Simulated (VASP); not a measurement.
A run of VASP 6.6.1 is set up as follows.

The input POSCAR:

```
ZnIF
1.0
    3.6172058955      0.0000000000      0.0000000000
   -1.8086029478      3.1325921962      0.0000000000
    0.0000000000      0.0000000000     29.2390839184
Zn F I
1 1 1
Direct
    0.3333333333      0.6666666667      0.3177056689
    0.6666666667      0.3333333333      0.3515666763
    0.6666666667      0.3333333333      0.2541491983
```

Contents of INCAR.step1:

```
ALGO = Normal
DIPOL = 0.5 0.5 0.308
EDIFF = 1E-4
ENCUT = 520
GGA = PE
IDIPOL = 3
ISMEAR = 0
LASPH = T
LCHARG = F
LDIPOL = T
LREAL = F
LWAVE = T
NBANDS = 20
NELM = 100
PREC = Accurate
SIGMA = 0.01
```

File INCAR.step2:

```
ALGO = Normal
DIPOL = 0.5 0.5 0.308
EDIFF = 1E-6
ENCUT = 520
IDIPOL = 3
ISIF = 2
ISMEAR = 0
ISTART = 1
LASPH = T
LCHARG = F
LDIPOL = T
LMIXTAU = T
LREAL = F
LWAVE = F
METAGGA = R2SCAN
NBANDS = 20
NELM = 100
PREC = Accurate
SIGMA = 0.01
```

The input KPOINTS:

```
k-points
0
Gamma
  12 12 1
```

Potentials or basis: VASP PAW PBE potentials, release 64 (Zn, F, I).

Run with:

```console
$ cat potpaw_PBE.64/Zn/POTCAR potpaw_PBE.64/F/POTCAR potpaw_PBE.64/I/POTCAR > POTCAR
$ cp INCAR.step1 INCAR
$ mpirun -np 1 vasp_std > vasp.out
$ cp INCAR.step2 INCAR
$ mpirun -np 1 vasp_std > vasp.out
```

**Question.** Estimate the band gap on the k mesh.

**Answer.** 0.58 eV.

**Question.** Estimate the largest force.

**Answer.** 0.019 eV/Å.

Forces in eV/Å, atoms in the order of the input:
```
Zn   0.000  0.000 -0.015
F    0.000  0.000  0.019
I    0.000  0.000 -0.004
```

Caveat: semilocal functionals underestimate gaps, and a narrow one can read as zero; the PAW data sets were made with another functional, which shifts forces and pressure a little; spin-orbit coupling is left out, which moves the levels of the heavy elements.

A run of the r2SCAN single point behind this (3 atoms in its input) needed 7.4 min of wall time on one MPI rank of AMD EPYC 9R45 (Zen 5). The host was shared, so the time is rough.
